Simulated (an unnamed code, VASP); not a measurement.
# Te2Mo in VASP and in the unnamed code

Contents of INCAR:

```
  PREC = Accurate
  ENCUT = 400
  EDIFF = 1E-6
  ISMEAR = 0
  SIGMA = 0.04
  LREAL = False
  LASPH = True
  NELM = 120
  ALGO = Normal
  ISIF = 2
  LWAVE = False
  LCHARG = False
  LDIPOL = True
  IDIPOL = 3
  DIPOL = 0.5 0.5 0.424
  GGA = PS
  IVDW = 13
  NBANDS = 20
  GGA_COMPAT = False
  NELMDL = -8
```

Contents of KPOINTS:

```
Automatic mesh
0
Gamma
  12 12 1
```

POSCAR

```
Te2Mo
1.0
    3.4092511634      0.0000000000      0.0000000000
   -1.7046255817      2.9524981153      0.0000000000
    0.0000000000      0.0000000000     21.8200000000
Te Mo
2 1
Direct
    0.6666666667      0.3333333333      0.3403601249
    0.6666666667      0.3333333333      0.5083784468
    0.3333333333      0.6666666667      0.4241940269
```

Input for the unnamed code:

```yaml
crystal:
  lattice:
    - [3.4092511634, 0.0, 0.0]
    - [-1.7046255817, 2.9524981153, 0.0]
    - [0.0, 0.0, 21.82]
  atoms:
    - { symbol: Te, position: [0.6666666667, 0.3333333333, 0.3403601249] }
    - { symbol: Mo, position: [0.3333333333, 0.6666666667, 0.4241940269] }
    - { symbol: Te, position: [0.6666666667, 0.3333333333, 0.5083784468] }
basis:
  ecutwfc: 420
kpoints:
  mp_grid: { grid: [12, 12, 1] }
hamiltonian:
  xc: pbesol
  dispersion: d4
  pseudopotentials: { kind: paw, paw: { folder: soft_1 } }
scf:
  occupations: { method: gaussian, width: 0.04 }
  n_extra_bands: 7
  max_iter: 160
output:
  forces: true
  eigenvalues: true
efield:
  axis: 3
  dipole_correction: true
```

Alike in both runs: task single point; functional PBEsol; dispersion D4; k mesh 12 × 12 × 1; occupations gaussian, width 0.04 eV; no spin polarisation.

```csv
,VASP,unnamed code
version,VASP 6.6.1,unnamed code
potentials or method,"VASP PAW PBE potentials, release 64 (Te, Mo_sv), cutoff 400 eV","scalar-relativistic, plane waves, PAW"
valence electrons in the cell,26,46
```

```tsv
	VASP	unnamed code	unnamed code less VASP
gap on the k mesh at the Fermi level (eV)	1.20	1.20	+0.001
least direct gap on the mesh (eV)	1.42	1.42	0.000
rms of the force components (eV/Å)	0.036	0.037	+0.0009
```

VASP's potentials were made for PBE, not for PBEsol, and the unnamed code warns of the same on its side. VASP's potentials hold 26 valence electrons a cell and the unnamed code's 46, so a difference there can come from the potentials and not from the codes.

Spin-orbit coupling is off throughout.

Cost of the runs:

|  | VASP | unnamed code |
| --- | --- | --- |
| wall time | not given | 6.4 s |
| run on | 1 core | 2 threads |
| processor | AMD EPYC 9R45 (Zen 5) | Arm Neoverse V2 |
| launch command | `mpirun -np 1 vasp_std > vasp.out` | `dft run input.yaml --threads 2 --pin off --max-ram 5120MiB --backend cpu --events-out ev --progress --plain --runs-dir out` |

Each run was timed once on a host shared with other jobs, which can slow it. A time includes anything else that the run computed. The unnamed code was a development build. These times show the scale of the cost.
